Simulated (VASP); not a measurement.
# Sn (Pm-3m) in VASP: relaxation of cell and atoms with revPBE

Aim: the relaxation of cell and atoms of Sn with revPBE.

Program: VASP 6.6.1. These are calculated values, not measurements. Logs are shortened: lines on timing, memory, paths and dates and some standing lists are left out, and cuts for length are marked.

### 1 The cell of the first run

Symmetry: Pm-3m, No. 221, cubic system. Conventional cell: a = 3.117 Å, b = 3.117 Å, c = 3.117 Å, α = 90.00°, β = 90.00°, γ = 90.00°. Sn (site symmetry m-3m) has 6 Sn at 3.12 Å within 4.1 Å.

This isn't the form of Sn at room conditions, which is tetragonal (white tin).

### 2 Relaxation of cell and atoms, revPBE

Contents of INCAR:

```
PREC = Accurate
ENCUT = 500
EDIFF = 1E-7
ISMEAR = -1
SIGMA = 0.1
LREAL = False
LASPH = True
NELM = 120
ALGO = Normal
ISIF = 3
LWAVE = False
LCHARG = False
GGA = RE
IBRION = 2
NSW = 80
EDIFFG = -0.01
GGA_COMPAT = False
NELMIN = 4
```

Contents of KPOINTS:

```
Automatic mesh
0
Gamma
  10 10 10
```

Contents of POSCAR:

```
Sn
1.0
    3.1167899200      0.0000000000      0.0000000000
    0.0000000000      3.1167899200      0.0000000000
    0.0000000000      0.0000000000      3.1167899200
Sn
1
Direct
    0.0000000000      0.0000000000      0.0000000000
```

Potentials or basis: VASP PAW PBE potentials, release 64 (Sn_d).

Started as:

```console
$ cat potpaw_PBE.64/Sn_d/POTCAR > POTCAR
$ mpirun -np 1 vasp_std > vasp.out
```

OUTCAR:

```text
PREC = Accurate
   ENCUT = 500
   EDIFF = 1E-7
   ISMEAR = -1
   LREAL = False
   LASPH = True
   NELM = 120
   ISIF = 3
   GGA = RE
   IBRION = 2
   NSW = 80
   EDIFFG = -0.01
   NELMIN = 4

 ion  position               nearest neighbor table
   1  0.000  0.000  0.000-

  LATTYP: Found a simple cubic cell.
 ALAT       =     3.1167899200

  Lattice vectors:

 A1 = (   3.1167899200,   0.0000000000,   0.0000000000)
 A2 = (   0.0000000000,   3.1167899200,   0.0000000000)
 A3 = (   0.0000000000,   0.0000000000,   3.1167899200)

Analysis of symmetry for initial positions (statically):
=====================================================================
 Subroutine PRICEL returns:
 Original cell was already a primitive cell.

 Routine SETGRP: Setting up the symmetry group for a
 simple cubic supercell.

 Subroutine GETGRP returns: Found 48 space group operations
 (whereof 48 operations were pure point group operations)
 out of a pool of 48 trial point group operations.

The static configuration has the point symmetry O_h .

Analysis of symmetry for dynamics (positions and initial velocities):
=====================================================================
 Subroutine PRICEL returns:
 Original cell was already a primitive cell.

 Routine SETGRP: Setting up the symmetry group for a
 simple cubic supercell.

 Subroutine GETGRP returns: Found 48 space group operations
 (whereof 48 operations were pure point group operations)
 out of a pool of 48 trial point group operations.

The dynamic configuration has the point symmetry O_h .

 Subroutine INISYM returns: Found 48 space group operations
 (whereof 48 operations are pure point group operations),
 and found     1 'primitive' translations

----------------------------------------------------------------------------------------

                                     Primitive cell

  volume of cell :      30.2777

  direct lattice vectors                    reciprocal lattice vectors
     3.116789920  0.000000000  0.000000000     0.320842927  0.000000000  0.000000000
     0.000000000  3.116789920  0.000000000     0.000000000  0.320842927  0.000000000
     0.000000000  0.000000000  3.116789920     0.000000000  0.000000000  0.320842927

  length of vectors
     3.116789920  3.116789920  3.116789920     0.320842927  0.320842927  0.320842927

  position of ions in fractional coordinates (direct lattice)
     0.000000000  0.000000000  0.000000000

  ion indices of the primitive-cell ions
   primitive index   ion index
                 1           1

----------------------------------------------------------------------------------------

 KPOINTS: Automatic mesh

Automatic generation of k-mesh.
 Grid dimensions read from file:
 generate k-points for:   10   10   10

 Generating k-lattice:

  Cartesian coordinates                     Fractional coordinates (reciprocal lattice)
     0.032084293  0.000000000  0.000000000     0.100000000  0.000000000  0.000000000
     0.000000000  0.032084293  0.000000000     0.000000000  0.100000000  0.000000000
     0.000000000  0.000000000  0.032084293     0.000000000  0.000000000  0.100000000

  Length of vectors
     0.032084293  0.032084293  0.032084293

  Shift w.r.t. Gamma in fractional coordinates (k-lattice)
     0.000000000  0.000000000  0.000000000

 Subroutine IBZKPT returns following result:
 ===========================================

 Found     56 irreducible k-points:

 Following reciprocal coordinates:
            Coordinates               Weight
  0.000000  0.000000  0.000000      1.000000
  0.100000  0.000000  0.000000      6.000000
  0.200000  0.000000  0.000000      6.000000
  0.300000  0.000000  0.000000      6.000000
  0.400000  0.000000  0.000000      6.000000
  0.500000  0.000000  0.000000      3.000000
[... 16 lines left out ...]
  0.200000  0.100000  0.100000     24.000000
  0.300000  0.100000  0.100000     24.000000
 [... further k-points ...]
   k-points           NKPTS =     56   k-points in BZ     NKDIM =     56   number of bands    NBANDS=     11
   number of dos      NEDOS =    301   number of ions     NIONS =      1
   total plane-waves  NPLWV =  13824
   dimension x,y,z NGX =    24 NGY =   24 NGZ =   24
   dimension x,y,z NGXF=    48 NGYF=   48 NGZF=   48
   ions per type =               1
   NGX,Y,Z   is equivalent  to a cutoff of  12.80, 12.80, 12.80 a.u.
   NGXF,Y,Z  is equivalent  to a cutoff of  25.60, 25.60, 25.60 a.u.
 SYSTEM =  unknown system
   PREC   = accura    normal or accurate (medium, high low for compatibility)
   ISTART =      0    job   : 0-new  1-cont  2-samecut
   ICHARG =      2    charge: 1-file 2-atom 10-const
   ISPIN  =      1    spin polarized calculation?
   LNONCOLLINEAR =      F non collinear calculations
   LSORBIT =      F    spin-orbit coupling
   LASPH  =      T    aspherical Exc in radial PAW
   ENCUT  =  500.0 eV  36.75 Ry    6.06 a.u.   5.68  5.68  5.68*2*pi/ulx,y,z
   NELM   =    120;   NELMIN=  4; NELMDL= -5     # of ELM steps
   EDIFF  = 0.1E-06   stopping-criterion for ELM
   LREAL  =      F    real-space projection
   EDIFFG = -.1E-01   stopping-criterion for IOM
   NSW    =     80    number of steps for IOM
   IBRION =      2    ionic relax: 0-MD 1-quasi-New 2-CG
   NFREE  =      1    steps in history (QN), initial steepest desc. (CG)
   ISIF   =      3    stress and relaxation
   ISYM   =      2    0-nonsym 1-usesym 2-fastsym
   POTIM  = 0.5000    time-step for ionic-motion
   TEBEG  =    0.0;   TEEND  =   0.0 temperature during run
   PSTRESS=    0.0 pullay stress
   NELECT =      14.0000    total number of electrons
   NUPDOWN=      -1.0000    fix difference up-down
   EMIN   =  10.00;   EMAX   =-10.00  energy-range for DOS
   EFERMI =   0.00;   METHOD = LEGACY
   ISMEAR =    -1;   SIGMA  =   0.10  broadening in eV -4-tet -1-fermi 0-gaus
   EFERMI_NEDOS =   21; number of points for ismear=-14 and -15
   IALGO  =     38    algorithm
   IMIX   =      4    mixing-type and parameters
     AMIX     =   0.40;   BMIX     =  1.00
     AMIX_MAG =   1.60;   BMIX_MAG =  1.00
  volume/ion in A,a.u.               =      30.28       204.32
  Fermi-wavevector in a.u.,A,eV,Ry     =   1.265931  2.392262 21.804437  1.602581
  Thomas-Fermi vector in A             =   2.399158
   LORBIT       =      0    0 simple, 1 ext, 2 COOP (PROOUT), +10 PAW based schemes
   GGA     = RE    functional components
   LHFCALC =     F    Hartree Fock is set to
   AEXX    =    0.0000 exact exchange contribution
   IVDW    =     0    specifies the selected vdW correction
   LEPSILON=     F    determine dielectric tensor
   LRPA    =     F    only Hartree local field effects (RPA)
 conjugate gradient relaxation of ions
 non-spin polarized calculation
  energy-cutoff  :      500.00
  volume of cell :       30.28
 maximum number of plane-waves:       804
 NGX is ok and might be reduce to    24

--------------------------------------- Ionic step        1  -------------------------------------------

 number of electron      13.9999984 magnetization

 Free energy of the ion-electron system (eV)
  ---------------------------------------------------
  ext. energy  EPLUGINS =         0.00000000
  ---------------------------------------------------
  free energy    TOTEN  =        -3.49361159 eV

  energy without entropy =       -3.47867844  energy(sigma->0) =       -3.48614502

------------------------ aborting loop because EDIFF is reached ----------------------------------------

  FORCE on cell =-STRESS in cart. coord.  units (eV):
  Direction    XX          YY          ZZ          XY          YZ          ZX
  --------------------------------------------------------------------------------------
  -------------------------------------------------------------------------------------
  Total       -0.0900056     -0.0900056     -0.0900056      0.0000000      0.0000000      0.0000000
  in kB       -4.7627485     -4.7627485     -4.7627485      0.0000000      0.0000000      0.0000000
  external PRESSURE =      -4.7627485 kB  Pullay stress =       0.0000000 kB
[... 55 lines left out ...]
  energy  without entropy=       -3.4795995942  energy(sigma->0) =       -3.48686460

--------------------------------------- Ionic step        3  -------------------------------------------

 number of electron      13.9999986 magnetization

 Free energy of the ion-electron system (eV)
  ---------------------------------------------------
  ext. energy  EPLUGINS =         0.00000000
  ---------------------------------------------------
  free energy    TOTEN  =        -3.49413959 eV

  energy without entropy =       -3.47956574  energy(sigma->0) =       -3.48685266

 E-fermi :   6.8174     XC(G=0):  -9.7408

 val. band max:        6.6850211320   @ k =   0.5000   0.5000   0.4000
 cond. band min:       6.8732587588   @ k =   0.3000   0.3000   0.2000
 fundamental gap:      0.1882376268
 Fermi energy:         6.8174297896

 k-point     1 :       0.0000    0.0000    0.0000
  band No.  band energies     occupation
      1     -14.7724      2.00000
      2     -14.7724      2.00000
      3     -14.4317      2.00000
      4     -14.4317      2.00000
      5     -14.4317      2.00000
      6      -3.6474      2.00000
      7      12.0425      0.00000
      8      12.0425      0.00000
      9      12.0425      0.00000
     10      15.3016      0.00000
     11      15.3016      0.00000
[... 309 lines left out ...]
 k-point    24 :       0.3000    0.1000    0.1000
  band No.  band energies     occupation
      1     -14.7218      2.00000
      2     -14.5746      2.00000
      3     -14.5001      2.00000
      4     -14.4989      2.00000
      5     -14.4439      2.00000
      6      -1.9768      2.00000
      7       5.6201      1.99999
      8      11.5993      0.00000
      9      11.9516      0.00000
     10      18.1577      0.00000
     11      18.3098      0.00000

 [... further k-points ...]

------------------------ aborting loop because EDIFF is reached ----------------------------------------

  FORCE on cell =-STRESS in cart. coord.  units (eV):
  Direction    XX          YY          ZZ          XY          YZ          ZX
  --------------------------------------------------------------------------------------
  -------------------------------------------------------------------------------------
  Total        0.0019621      0.0019621      0.0019621     -0.0000000      0.0000000      0.0000000
  in kB        0.1050423      0.1050423      0.1050423     -0.0000000      0.0000000      0.0000000
  external PRESSURE =       0.1050423 kB  Pullay stress =       0.0000000 kB
[... 16 lines left out ...]
  FREE ENERGIE OF THE ION-ELECTRON SYSTEM (eV)
  ---------------------------------------------------
  free  energy   TOTEN  =        -3.4941395898 eV

  energy  without entropy=       -3.4795657388  energy(sigma->0) =       -3.48685266

 reached required accuracy - stopping structural energy minimisation
```

It took 20 s on 1 thread of Intel Xeon 8481C, shared host; peak memory 0.15 GiB.

What came out:

```yaml
Free_energy: -3.4941 eV
Relaxed_volume: 29.93 Å³/atom
Relaxed_cell: a = 3.105 Å, b = 3.105 Å, c = 3.105 Å, α = 90.00°, β = 90.00°, γ = 90.00°
Space_group_after_relaxing_to_0.1_Å: Pm-3m (No. 221)
Energy_gained_by_relaxing: 0.5 meV/atom
Ionic_steps: 3
Pressure_after_relaxing: 0.0 GPa
Band_gap_on_the_k_mesh: zero (bands 7 and 8 overlap by 7.26 eV)
```

The path:
| step | energy change (eV) | largest force (eV/Å) | pressure (GPa) | volume (Å³) |
| --- | --- | --- | --- | --- |
| 1 | 0.0000 | 0.0000 | -0.48 | 30.28 |
| 2 | -0.0005 | 0.0000 | 0.06 | 29.88 |
| 3 | -0.0005 | 0.0000 | 0.01 | 29.93 |

Final structure:
```
CELL_PARAMETERS angstrom
3.10472 0.00000 0.00000
0.00000 3.10472 0.00000
0.00000 0.00000 3.10472
ATOMIC_POSITIONS crystal
Sn 0.00000 0.00000 0.00000
```

Levels at points of the mesh, in eV from the Fermi level:
```tsv
k point	band 4	band 5	band 6	band 7	band 8	band 9	band 10	band 11
(0.00, 0.00, 0.00)	-21.25	-21.25	-10.46	5.23	5.23	5.23	8.48	8.48
(0.50, 0.00, 0.00)	-21.31	-21.24	-7.59	-4.37	7.66	7.66	11.23	11.50
(0.50, 0.50, 0.00)	-21.33	-21.14	-4.52	-2.04	-2.04	2.92	10.28	14.00
(0.50, 0.50, 0.50)	-21.13	-21.13	-1.01	0.19	0.19	0.19	5.82	5.82
```

Caveat: the PAW data sets were made with another functional, which shifts forces and pressure a little; spin-orbit coupling is left out, which moves the levels of the heavy elements.

The gap in the log of VASP goes by the Fermi energy; the results here count the filled bands.